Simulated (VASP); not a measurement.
# Si4Ni2Cl in VASP: a series of runs, part 2 of 2

VASP 6.6.1.

## 3. Single point, PBE+D3(BJ)

INCAR

```
  PREC = Accurate
  ENCUT = 520
  EDIFF = 1E-6
  ISMEAR = 0
  SIGMA = 0.1
  LREAL = False
  LASPH = True
  NELM = 60
  ALGO = Normal
  ISIF = 2
  LWAVE = False
  LCHARG = False
  LDIPOL = True
  IDIPOL = 3
  DIPOL = 0.5 0.5 0.322
  GGA = PE
  IVDW = 12
  NBANDS = 30
```

KPOINTS

```
regular mesh
0
Gamma
  9 9 1
```

POSCAR

```
Si4Ni2Cl
1.0
    3.8050033500      0.0000000000      0.0000000000
   -1.9025016750      3.2952295626      0.0000000000
    0.0000000000      0.0000000000     21.9577179380
Si Ni Cl
4 2 1
Direct
    0.0000000000      0.0000000000      0.1821682932
    0.3333333333      0.6666666667      0.2529127174
    0.6666666667      0.3333333333      0.3239192436
    0.0000000000      0.0000000000      0.3897362177
    0.6666666667      0.3333333333      0.2175405053
    0.3333333333      0.6666666667      0.3579573843
    0.1666666667      0.3333333333      0.5309166449
```

Potentials or basis: VASP PAW PBE potentials, release 64 (Si, Ni, Cl).

Started as:

```bash
$ cat potpaw_PBE.64/Si/POTCAR potpaw_PBE.64/Ni/POTCAR potpaw_PBE.64/Cl/POTCAR > POTCAR
$ mpirun -np 1 vasp_std > vasp.out
```

OUTCAR:

```text
PREC = Accurate
   ENCUT = 520
   EDIFF = 1E-6
   ISMEAR = 0
   LREAL = False
   LASPH = True
   NELM = 60
   ISIF = 2
   GGA = PE
   IVDW = 12
 IVDW          = 12

 ion  position               nearest neighbor table
   1  0.000  0.000  0.182-   5 2.33   5 2.33   5 2.33   2 2.69   2 2.69   2 2.69
   2  0.333  0.667  0.253-   6 2.31   5 2.33   5 2.33   5 2.33   1 2.69   1 2.69   1 2.69   3 2.69
                             3 2.69   3 2.69
   3  0.667  0.333  0.324-   6 2.32   6 2.32   6 2.32   5 2.34   4 2.63   4 2.63   4 2.63   2 2.69
                             2 2.69   2 2.69
   4  0.000  0.000  0.390-   6 2.30   6 2.30   6 2.30   3 2.63   3 2.63   3 2.63
   5  0.667  0.333  0.218-   2 2.33   1 2.33   2 2.33   1 2.33   1 2.33   2 2.33   3 2.34
   6  0.333  0.667  0.358-   4 2.30   4 2.30   4 2.30   2 2.31   3 2.32   3 2.32   3 2.32
   7  0.167  0.333  0.531-

  LATTYP: Found a hexagonal cell.
 ALAT       =     3.8050033500
 C/A-ratio  =     5.7707486481

  Lattice vectors:

 A1 = (   3.8050033500,   0.0000000000,   0.0000000000)
 A2 = (  -1.9025016750,   3.2952295626,   0.0000000000)
 A3 = (   0.0000000000,   0.0000000000,  21.9577179380)

Analysis of symmetry for initial positions (statically):
=====================================================================
 Subroutine PRICEL returns:
 Original cell was already a primitive cell.

 Routine SETGRP: Setting up the symmetry group for a
 hexagonal supercell.

 Subroutine GETGRP returns: Found  2 space group operations
 (whereof  2 operations were pure point group operations)
 out of a pool of 24 trial point group operations.

The static configuration has the point symmetry C_1h.

Analysis of symmetry for dynamics (positions and initial velocities):
=====================================================================
 Subroutine PRICEL returns:
 Original cell was already a primitive cell.

 Routine SETGRP: Setting up the symmetry group for a
 hexagonal supercell.

 Subroutine GETGRP returns: Found  2 space group operations
 (whereof  2 operations were pure point group operations)
 out of a pool of 24 trial point group operations.

The dynamic configuration has the point symmetry C_1h.

 Subroutine INISYM returns: Found  2 space group operations
 (whereof  2 operations are pure point group operations),
 and found     1 'primitive' translations

----------------------------------------------------------------------------------------

                                     Primitive cell

  volume of cell :     275.3138

  direct lattice vectors                    reciprocal lattice vectors
     3.805003350  0.000000000  0.000000000     0.262811858  0.151734497  0.000000000
    -1.902501675  3.295229563  0.000000000     0.000000000  0.303468994  0.000000000
     0.000000000  0.000000000 21.957717938     0.000000000  0.000000000  0.045542073

  length of vectors
     3.805003350  3.805003350 21.957717938     0.303468994  0.303468994  0.045542073

  position of ions in fractional coordinates (direct lattice)
     0.000000000  0.000000000  0.182168293
     0.333333333  0.666666667  0.252912717
     0.666666667  0.333333333  0.323919244
     0.000000000  0.000000000  0.389736218
     0.666666667  0.333333333  0.217540505
     0.333333333  0.666666667  0.357957384
     0.166666667  0.333333333  0.530916645

[... 64 lines left out ...]
   total plane-waves  NPLWV = 131712
   dimension x,y,z NGX =    28 NGY =   28 NGZ =  168
   dimension x,y,z NGXF=    56 NGYF=   56 NGZF=  336
   ions per type =               4   2   1
   NGX,Y,Z   is equivalent  to a cutoff of  12.23, 12.23, 12.72 a.u.
   NGXF,Y,Z  is equivalent  to a cutoff of  24.47, 24.47, 25.44 a.u.
 SYSTEM =  unknown system
   PREC   = accura    normal or accurate (medium, high low for compatibility)
   ISTART =      0    job   : 0-new  1-cont  2-samecut
   ICHARG =      2    charge: 1-file 2-atom 10-const
   ISPIN  =      1    spin polarized calculation?
   LNONCOLLINEAR =      F non collinear calculations
   LSORBIT =      F    spin-orbit coupling
   LASPH  =      T    aspherical Exc in radial PAW
   ENCUT  =  520.0 eV  38.22 Ry    6.18 a.u.   7.07  7.07 40.83*2*pi/ulx,y,z
   NELM   =     60;   NELMIN=  2; NELMDL= -5     # of ELM steps
   EDIFF  = 0.1E-05   stopping-criterion for ELM
   LREAL  =      F    real-space projection
   EDIFFG = 0.1E-04   stopping-criterion for IOM
   NSW    =      0    number of steps for IOM
   IBRION =     -1    ionic relax: 0-MD 1-quasi-New 2-CG
   NFREE  =      0    steps in history (QN), initial steepest desc. (CG)
   ISIF   =      2    stress and relaxation
   ISYM   =      2    0-nonsym 1-usesym 2-fastsym
   POTIM  = 0.5000    time-step for ionic-motion
   TEBEG  =    0.0;   TEEND  =   0.0 temperature during run
   PSTRESS=    0.0 pullay stress
   NELECT =      43.0000    total number of electrons
   NUPDOWN=      -1.0000    fix difference up-down
   EMIN   =  10.00;   EMAX   =-10.00  energy-range for DOS
   EFERMI =   0.00;   METHOD = LEGACY
   ISMEAR =     0;   SIGMA  =   0.10  broadening in eV -4-tet -1-fermi 0-gaus
   EFERMI_NEDOS =   21; number of points for ismear=-14 and -15
   IALGO  =     38    algorithm
   IMIX   =      4    mixing-type and parameters
     AMIX     =   0.40;   BMIX     =  1.00
     AMIX_MAG =   1.60;   BMIX_MAG =  1.00
  volume/ion in A,a.u.               =      39.33       265.42
  Fermi-wavevector in a.u.,A,eV,Ry     =   0.881634  1.666047 10.575517  0.777279
  Thomas-Fermi vector in A             =   2.002157
   LORBIT       =      0    0 simple, 1 ext, 2 COOP (PROOUT), +10 PAW based schemes
   GGA     = PE    functional components
   LHFCALC =     F    Hartree Fock is set to
   AEXX    =    0.0000 exact exchange contribution
   IVDW    =    12    specifies the selected vdW correction
   LEPSILON=     F    determine dielectric tensor
   LRPA    =     F    only Hartree local field effects (RPA)
 non-spin polarized calculation
 Gauss-broadening in eV      SIGMA  =   0.10
  energy-cutoff  :      520.00
  volume of cell :      275.31
 maximum number of plane-waves:      7453
   NGX = 15   NGY = 15   NGZ = 81

 dipolmoment           0.000000      0.000000     -0.007900 electrons x Angstroem

 number of electron      43.0000007 magnetization

 dipolmoment           0.000000      0.000000      0.259041 electrons x Angstroem

 Free energy of the ion-electron system (eV)
  ---------------------------------------------------
  ext. energy  EPLUGINS =         0.00000000
  ---------------------------------------------------
  free energy    TOTEN  =       -34.35047115 eV

  energy without entropy =      -34.32588586  energy(sigma->0) =      -34.33817851

 E-fermi :  -0.9812     XC(G=0):  -5.0421

 val. band max:       -1.0136418228   @ k =   0.1111   0.1111   0.0000
 cond. band min:      -0.9607202092   @ k =   0.0000   0.2222   0.0000
 fundamental gap:      0.0529216137
 Fermi energy:        -0.9812089086

 k-point     1 :       0.0000    0.0000    0.0000
  band No.  band energies     occupation
      1     -13.9331      2.00000
      2     -13.7107      2.00000
      3     -11.9133      2.00000
      4      -8.4996      2.00000
      5      -5.6426      2.00000
      6      -5.6376      2.00000
[... 781 lines left out ...]
     29       4.0617      0.00000
     30       5.2089      0.00000

 [... further k-points ...]

------------------------ aborting loop because EDIFF is reached ----------------------------------------

 vacuum level on the upper side and lower side of the slab       (xc-potential included)         1.695        -1.913

 Edisp (eV)   -2.00719

 E8    (eV) :    -0.8659

  FORCE on cell =-STRESS in cart. coord.  units (eV):
  Direction    XX          YY          ZZ          XY          YZ          ZX
  --------------------------------------------------------------------------------------
  -------------------------------------------------------------------------------------
  Total      -3.07025    -3.04832    -3.58686     0.00000    -1.21990     0.00000
  in kB     -17.86721   -17.73957   -20.87361     0.00000    -7.09915     0.00000
  external pressure =      -18.83 kB  Pullay stress =        0.00 kB

 VOLUME and BASIS-vectors are now :
 -----------------------------------------------------------------------------
  energy-cutoff  :      520.00
  volume of cell :      275.31
      direct lattice vectors                 reciprocal lattice vectors
     3.805003350  0.000000000  0.000000000     0.262811858  0.151734497  0.000000000
    -1.902501675  3.295229563  0.000000000     0.000000000  0.303468994  0.000000000
     0.000000000  0.000000000 21.957717938     0.000000000  0.000000000  0.045542073

 POSITION                                       TOTAL-FORCE (eV/Angst)
 -----------------------------------------------------------------------------------
      0.00000      0.00000      4.00000         0.000000      0.018886      0.632295
     -0.00000      2.19682      5.55339        -0.000000      0.037081     -0.483043
      1.90250      1.09841      7.11253         0.000000     -0.042395      0.205387
      0.00000      0.00000      8.55772        -0.000000      0.255213      1.310209
      1.90250      1.09841      4.77669        -0.000000     -0.008660     -0.270167
     -0.00000      2.19682      7.85993        -0.000000      0.081643     -0.384307
      0.00000      1.09841     11.65772        -0.000000     -0.341768     -1.010374
 -----------------------------------------------------------------------------------
    total drift:                               -0.000000     -0.000027      0.001045

  FREE ENERGIE OF THE ION-ELECTRON SYSTEM (eV)
  ---------------------------------------------------
  free  energy   TOTEN  =       -36.3576572009 eV

  energy  without entropy=      -36.3330719139  energy(sigma->0) =      -36.34536456

 vacuum level on the upper side and lower side of the slab         7.148         3.449
```

Run time: 4.8 min. Hardware: 1 thread of Intel Xeon 6975P-C (Granite Rapids), shared host; peak memory 0.46 GiB.

What came out:

```yaml
Free_energy: -36.3577 eV
Largest_force: 1.335 eV/Å
Band_gap_on_the_k_mesh: zero (an odd number of electrons rules out a gap without spin polarisation)
Dispersion_energy_per_atom: -0.287 eV
```

Forces on the atoms (eV/Å):
```
Si   0.000  0.019  0.632
Si   0.000  0.037 -0.483
Si   0.000 -0.042  0.205
Si   0.000  0.255  1.310
Ni   0.000 -0.009 -0.270
Ni   0.000  0.082 -0.384
Cl   0.000 -0.342 -1.010
```

Caveat: an odd number of electrons without spin polarisation forces a metal; a magnetic or distorted state may lie lower. With open d or f shells a metallic result of PBE can be an artefact of self-interaction; +U or a hybrid may open a gap.

## 4. Single point, PBE+D3(BJ)

INCAR

```
ALGO = Normal
DIPOL = 0.5 0.5 0.322
EDIFF = 1E-7
ENCUT = 520
GGA = PE
IDIPOL = 3
ISIF = 2
ISMEAR = 0
IVDW = 12
LASPH = True
LCHARG = False
LDIPOL = True
LREAL = False
LWAVE = False
NBANDS = 30
NELM = 100
PREC = Accurate
SIGMA = 0.1
```

KPOINTS

```
k-points
0
Gamma
  9 9 1
```

POSCAR: that of step 3 with these lines changed.

```diff
@@ -14,2 +14,2 @@
     0.3333333333      0.6666666667      0.3579573843
-    0.1666666667      0.3333333333      0.5309166449
+    0.3333333333      0.1666666667      0.5309166449
```

Started as:

```bash
$ cat potpaw_PBE.64/Si/POTCAR potpaw_PBE.64/Ni/POTCAR potpaw_PBE.64/Cl/POTCAR > POTCAR
$ mpirun -np 1 vasp_std > vasp.out
```

Wall time 4.9 min (1 thread of Intel Xeon 6975P-C (Granite Rapids), shared host); peak memory 0.46 GiB.

The run converged. Its results:

```yaml
Free_energy: -36.3705 eV
Largest_force: 1.376 eV/Å
Band_gap_on_the_k_mesh: zero (an odd number of electrons rules out a gap without spin polarisation)
Dispersion_energy_per_atom: -0.287 eV
```

Forces in eV/Å, atoms in the order of the input:
```
Si   0.016  0.009  0.657
Si   0.013  0.007 -0.477
Si  -0.026 -0.015  0.211
Si   0.261  0.151  1.342
Ni  -0.012 -0.007 -0.300
Ni   0.014  0.008 -0.415
Cl  -0.265 -0.153 -1.019
```

Levels at points of the mesh, in eV from the Fermi level:
```
           k point  band 19  band 20  band 21  band 22  band 23  band 24  band 25  band 26
(0.00, 0.00, 0.00)     0.16     0.19     1.37     1.79     1.83     1.84     2.40     2.72
```

Caveat: an odd number of electrons without spin polarisation forces a metal; a magnetic or distorted state may lie lower.

## 5. The runs side by side

| cell | gap on the mesh (eV) | largest force (eV/Å) |
| --- | --- | --- |
| as given, atomic positions A | none | 0.98 |
| as given, atomic positions B | none | 1.33 |
| as given, atomic positions C | none | 1.38 |

Alike in all rows: task single point; level PBE+D3(BJ); potentials or basis VASP PAW PBE potentials, release 64 (Si, Ni, Cl); no spin polarisation; k mesh 9 × 9 × 1; cutoff (eV) 520; smearing gaussian 0.1 eV.

Caveats: an odd number of electrons without spin polarisation forces a metal; a magnetic or distorted state may lie lower.

Total energies depend on the potentials used, so only differences within one code and one set of settings carry meaning.

The gap in the log of VASP goes by the Fermi energy; the results here count the filled bands.